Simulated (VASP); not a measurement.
Wanted: the native input for a VASP 6.6.1 run.

* Task: single point
* Functional: PBE
* Potentials or basis: VASP PAW PBE potentials, release 64 (Sc_sv, Al, N)
* Cutoff: 520 eV
* k mesh: 2 × 2 × 2, shifted
* Occupations: gaussian, width 0.02 eV
* Spin: no spin polarisation
* Dipole correction: no
* Further INCAR settings: LREAL = Auto; ALGO = Normal; EDIFF = 1e-06; NBANDS = 100

The structure of ScAl17N18 (a cell with a defect) lies in POSCAR:

```
ScAl17N18
1.0
   -4.6953054928     -2.7108358902      5.0180193525
    4.6953054928     -2.7108358902      5.0180193525
    0.0000000000      5.4216717804      5.0180193525
Sc Al N
1 17 18
Direct
    0.6074894122      0.6074894122      0.2741560788
    0.6119712894      0.2743920908      0.6130470387
    0.2743920908      0.9463803720      0.2786379561
    0.9463803720      0.2743920908      0.2786379561
    0.2743920908      0.6119712894      0.6130470387
    0.6119712894      0.9463803720      0.9410587574
    0.2786996100      0.2786996100      0.9453662767
    0.9434342613      0.9434342613      0.6101009280
    0.9463803720      0.6119712894      0.9410587574
    0.8912428353      0.5557814315      0.5579095020
    0.8892357924      0.2218395488      0.8885062154
    0.5557814315      0.8912428353      0.5579095020
    0.2218395488      0.2218395488      0.5559024591
    0.5558919459      0.5558919459      0.8827854112
    0.8912428353      0.8912428353      0.2224480982
    0.5558919459      0.2161187445      0.2225586126
    0.2218395488      0.8892357924      0.8885062154
    0.2161187445      0.5558919459      0.2225586126
    0.7453621750      0.7453621750      0.4120288416
    0.7390087215      0.4035164005      0.7367541359
    0.4035164005      0.0700874692      0.4056753881
    0.0700874692      0.4035164005      0.4056753881
    0.4035164005      0.7390087215      0.7367541359
    0.7390087215      0.0700874692      0.0701830672
    0.4073668736      0.4073668736      0.0740335402
    0.0713724178      0.0713724178      0.7380390845
    0.0700874692      0.7390087215      0.0701830672
    0.6875934078      0.3283478649      0.3542600745
    0.6825735927      0.0170811438      0.6837478105
    0.3283478649      0.6875934078      0.3542600745
    0.0170811438      0.0170811438      0.3492402593
    0.3498242261      0.3498242261      0.6832255887
    0.6875934078      0.6875934078     -0.0049854685
    0.3498242261      0.0165589221      0.0164908927
    0.0170811438      0.6825735927      0.6837478105
    0.0165589221      0.3498242261      0.0164908927
```

One way to write it, as run:

INCAR

```
ALGO = Normal
EDIFF = 1E-6
ENCUT = 520
GGA = PE
ISIF = 2
ISMEAR = 0
LASPH = True
LCHARG = True
LELF = True
LREAL = Auto
LVHAR = True
LWAVE = False
NBANDS = 100
NELM = 100
PREC = Accurate
SIGMA = 0.02
```

KPOINTS

```
Automatic mesh
0
Gamma
  2 2 2
  0.5 0.5 0.5
```

Potentials or basis: VASP PAW PBE potentials, release 64 (Sc_sv, Al, N).

Run with:

```bash
$ cat potpaw_PBE.64/Sc_sv/POTCAR potpaw_PBE.64/Al/POTCAR potpaw_PBE.64/N/POTCAR > POTCAR
$ mpirun -np 1 vasp_std > vasp.out
```

It gave:

* Pressure: 3.5 GPa
* Largest force: 0.069 eV/Å
* Band gap on the k mesh: 4.80 eV

Run time: 2.1 min on 1 thread of AMD EPYC 9R45 96-Core Processor (Zen 5), on a shared host, peak memory 0.39 GiB.
